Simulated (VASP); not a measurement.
# HfS2 in VASP: single point with revPBE+D3(BJ)

Aim: the single point of HfS2 with revPBE+D3(BJ).

Everything below comes from runs of VASP 6.6.1. Logs are shortened: lines on timing, memory, paths and dates and some standing lists are left out, and cuts for length are marked.

**1. The cell of the first run**

The cell holds a slab with vacuum, 3 atoms: a = 3.610 Å, b = 3.610 Å, c = 25.480 Å, α = 90.00°, β = 90.00°, γ = 120.00°.

**2. Single point, revPBE+D3(BJ)**

Contents of INCAR:

```
SYSTEM = HfS2
PREC = Accurate
ENCUT = 400
EDIFF = 1E-6
ISMEAR = 0
SIGMA = 0.04
LREAL = .False.
LASPH = .True.
NELM = 120
ALGO = Normal
ISIF = 2
LWAVE = .False.
LCHARG = .False.
LDIPOL = .True.
IDIPOL = 3
DIPOL = 0.5 0.5 0.656
GGA = RE
IVDW = 12
NBANDS = 18
GGA_COMPAT = .False.
NELMDL = -8
```

Contents of KPOINTS:

```
regular mesh
0
Gamma
  12 12 1
  0 0 0
```

Contents of POSCAR:

```
HfS2
1.0
    3.6095193855      0.0000000000      0.0000000000
   -1.8047596928      3.1259354833      0.0000000000
    0.0000000000      0.0000000000     25.4795301780
S Hf
2 1
Direct
    0.6666666667      0.3333333333      0.5974471236
    1.0000000000      0.0000000000      0.7133952751
    0.3333333333      0.6666666667      0.6567728741
```

Potentials or basis: VASP PAW PBE potentials, release 64 (S, Hf_pv).

The run is started by

```console
cat potpaw_PBE.64/S/POTCAR potpaw_PBE.64/Hf_pv/POTCAR > POTCAR
mpirun -np 1 vasp_std > vasp.out
```

OUTCAR:

```text
SYSTEM = HfS2
   PREC = Accurate
   ENCUT = 400
   EDIFF = 1E-6
   ISMEAR = 0
   LREAL = .False.
   LASPH = .True.
   NELM = 120
   ISIF = 2
   GGA = RE
   IVDW = 12
   NELMDL = -8
 IVDW          = 12

 ion  position               nearest neighbor table
   1  0.667  0.333  0.597-   3 2.57   3 2.57   3 2.57
   2  0.000  0.000  0.713-   3 2.53   3 2.53   3 2.53
   3  0.333  0.667  0.657-   2 2.53   2 2.53   2 2.53   1 2.57   1 2.57   1 2.57

  LATTYP: Found a hexagonal cell.
 ALAT       =     3.6095193855
 C/A-ratio  =     7.0589813925

  Lattice vectors:

 A1 = (   3.6095193855,   0.0000000000,   0.0000000000)
 A2 = (  -1.8047596928,   3.1259354833,   0.0000000000)
 A3 = (   0.0000000000,   0.0000000000,  25.4795301780)

Analysis of symmetry for initial positions (statically):
=====================================================================
 Subroutine PRICEL returns:
 Original cell was already a primitive cell.

 Routine SETGRP: Setting up the symmetry group for a
 hexagonal supercell.

 Subroutine GETGRP returns: Found  6 space group operations
 (whereof  6 operations were pure point group operations)
 out of a pool of 24 trial point group operations.

The static configuration has the point symmetry C_3v.

Analysis of symmetry for dynamics (positions and initial velocities):
=====================================================================
 Subroutine PRICEL returns:
 Original cell was already a primitive cell.

 Routine SETGRP: Setting up the symmetry group for a
 hexagonal supercell.

 Subroutine GETGRP returns: Found  6 space group operations
 (whereof  6 operations were pure point group operations)
 out of a pool of 24 trial point group operations.

The dynamic configuration has the point symmetry C_3v.

 Subroutine INISYM returns: Found  6 space group operations
 (whereof  6 operations are pure point group operations),
 and found     1 'primitive' translations

----------------------------------------------------------------------------------------

                                     Primitive cell

  volume of cell :     287.4887

  direct lattice vectors                    reciprocal lattice vectors
     3.609519386  0.000000000  0.000000000     0.277045194  0.159952118  0.000000000
    -1.804759693  3.125935483  0.000000000     0.000000000  0.319904235  0.000000000
     0.000000000  0.000000000 25.479530178     0.000000000  0.000000000  0.039247191

  length of vectors
     3.609519386  3.609519386 25.479530178     0.319904235  0.319904235  0.039247191

  position of ions in fractional coordinates (direct lattice)
[... 83 lines left out ...]
   POTIM  = 0.5000    time-step for ionic-motion
   TEBEG  =    0.0;   TEEND  =   0.0 temperature during run
   PSTRESS=    0.0 pullay stress
   NELECT =      22.0000    total number of electrons
   NUPDOWN=      -1.0000    fix difference up-down
   EMIN   =  10.00;   EMAX   =-10.00  energy-range for DOS
   EFERMI =   0.00;   METHOD = LEGACY
   ISMEAR =     0;   SIGMA  =   0.04  broadening in eV -4-tet -1-fermi 0-gaus
   EFERMI_NEDOS =   21; number of points for ismear=-14 and -15
   IALGO  =     38    algorithm
   IMIX   =      4    mixing-type and parameters
     AMIX     =   0.40;   BMIX     =  1.00
     AMIX_MAG =   1.60;   BMIX_MAG =  1.00
  volume/ion in A,a.u.               =      95.83       646.69
  Fermi-wavevector in a.u.,A,eV,Ry     =   0.695038  1.313432  6.572680  0.483078
  Thomas-Fermi vector in A             =   1.777699
   LORBIT       =      0    0 simple, 1 ext, 2 COOP (PROOUT), +10 PAW based schemes
   GGA     = RE    functional components
   LHFCALC =     F    Hartree Fock is set to
   AEXX    =    0.0000 exact exchange contribution
   IVDW    =    12    specifies the selected vdW correction
   LEPSILON=     F    determine dielectric tensor
   LRPA    =     F    only Hartree local field effects (RPA)
 non-spin polarized calculation
 Gauss-broadening in eV      SIGMA  =   0.04
  energy-cutoff  :      400.00
  volume of cell :      287.49
 maximum number of plane-waves:      5258
 NGX is ok and might be reduce to    24
   NGX = 11   NGY = 11   NGZ = 83

 number of electron      22.0000003 magnetization

 dipolmoment           0.000000      0.000000     -0.014185 electrons x Angstroem

 Free energy of the ion-electron system (eV)
  ---------------------------------------------------
  ext. energy  EPLUGINS =         0.00000000
  ---------------------------------------------------
  free energy    TOTEN  =       -22.08002684 eV

  energy without entropy =      -22.08002684  energy(sigma->0) =      -22.08002684

 E-fermi :  -3.7828     XC(G=0):  -2.6311

 val. band max:       -4.0146139223   @ k =   0.0000   0.0000   0.0000
 cond. band min:      -2.8379678758   @ k =   0.5000   0.0000   0.0000
 fundamental gap:      1.1766460465
 Fermi energy:        -3.7827968863

 k-point     1 :       0.0000    0.0000    0.0000
  band No.  band energies     occupation
      1     -34.7436      2.00000
      2     -34.6348      2.00000
      3     -34.6348      2.00000
      4     -16.8757      2.00000
      5     -15.5182      2.00000
      6      -8.1741      2.00000
[... 376 lines left out ...]
      5     -15.2770      2.00000
      6      -7.7474      2.00000
[... 10 lines left out ...]
     17       3.8530      0.00000
     18       5.2079      0.00000

------------------------ aborting loop because EDIFF is reached ----------------------------------------

 vacuum level on the upper side and lower side of the slab       (xc-potential included)        -0.119         0.103

 Edisp (eV)   -1.34448

 E8    (eV) :    -0.9624

  FORCE on cell =-STRESS in cart. coord.  units (eV):
  Direction    XX          YY          ZZ          XY          YZ          ZX
  --------------------------------------------------------------------------------------
  -------------------------------------------------------------------------------------
  Total      -0.50601    -0.50601    -0.72211     0.00000     0.00000     0.00000
  in kB      -2.82000    -2.82000    -4.02432     0.00000     0.00000     0.00000
  external pressure =       -3.22 kB  Pullay stress =        0.00 kB

 VOLUME and BASIS-vectors are now :
 -----------------------------------------------------------------------------
  energy-cutoff  :      400.00
  volume of cell :      287.49
      direct lattice vectors                 reciprocal lattice vectors
     3.609519386  0.000000000  0.000000000     0.277045194  0.159952118  0.000000000
    -1.804759693  3.125935483  0.000000000     0.000000000  0.319904235  0.000000000
     0.000000000  0.000000000 25.479530178     0.000000000  0.000000000  0.039247191

 POSITION                                       TOTAL-FORCE (eV/Angst)
 -----------------------------------------------------------------------------------
      1.80476      1.04198     15.22267         0.000000     -0.000000      0.539691
      0.00000      0.00000     18.17698        -0.000000      0.000000      0.084275
     -0.00000      2.08396     16.73426        -0.000000      0.000000     -0.623966
 -----------------------------------------------------------------------------------
    total drift:                               -0.000000      0.000000      0.000961

  FREE ENERGIE OF THE ION-ELECTRON SYSTEM (eV)
  ---------------------------------------------------
  free  energy   TOTEN  =       -23.4245115723 eV

  energy  without entropy=      -23.4245115723  energy(sigma->0) =      -23.42451157

 vacuum level on the upper side and lower side of the slab         2.089         2.317
```

OSZICAR:

```text
N       E                     dE             d eps       ncg     rms          rms(c)
DAV:   1     0.100545132692E+03    0.10055E+03   -0.84843E+03   852   0.721E+02
DAV:   2    -0.117392363142E+02   -0.11228E+03   -0.10901E+03   904   0.161E+02
DAV:   3    -0.237168938574E+02   -0.11978E+02   -0.11928E+02   936   0.511E+01
[... 18 lines left out ...]
DAV:  22    -0.220800068560E+02   -0.41585E-04   -0.11851E-06   788   0.307E-03    0.388E-03
DAV:  23    -0.220800177570E+02   -0.10901E-04   -0.22452E-07   766   0.137E-03    0.227E-03
DAV:  24    -0.220800214160E+02   -0.36590E-05   -0.39359E-08   820   0.640E-04    0.156E-03
DAV:  25    -0.220800259495E+02   -0.45335E-05   -0.12776E-07   734   0.930E-04    0.231E-04
DAV:  26    -0.220800268438E+02   -0.89433E-06   -0.15710E-08   804   0.360E-04
   1 F= -.23424512E+02 E0= -.23424512E+02  d E =-.811906E-18
```

Wall time 86 s (1 thread of Intel Xeon 8481C, shared host); peak memory 0.31 GiB.

Results:

| Quantity | Value |
| --- | --- |
| Free energy | -23.4245 eV |
| Largest force | 0.624 eV/Å |
| Band gap on the k mesh | 1.18 eV (least direct gap 2.10 eV) |
| Dispersion energy per atom | -0.448 eV |

Forces on the atoms (eV/Å):
```
S    0.000  0.000  0.540
S    0.000  0.000  0.084
Hf   0.000  0.000 -0.624
```

Levels at points of the mesh, in eV from the valence-band top:
| k point | band 9 | band 10 | band 11 | band 12 | band 13 | band 14 |
| --- | --- | --- | --- | --- | --- | --- |
| (0.00, 0.00, 0.00) | -0.98 | 0.00 | 0.00 | 2.10 | 2.10 | 2.71 |
| (0.50, 0.00, 0.00) | -2.38 | -1.37 | -1.02 | 1.18 | 4.21 | 4.35 |

Caveat: the PAW data sets were made with another functional, which shifts forces and pressure a little; spin-orbit coupling is left out, which moves the levels of the heavy elements.
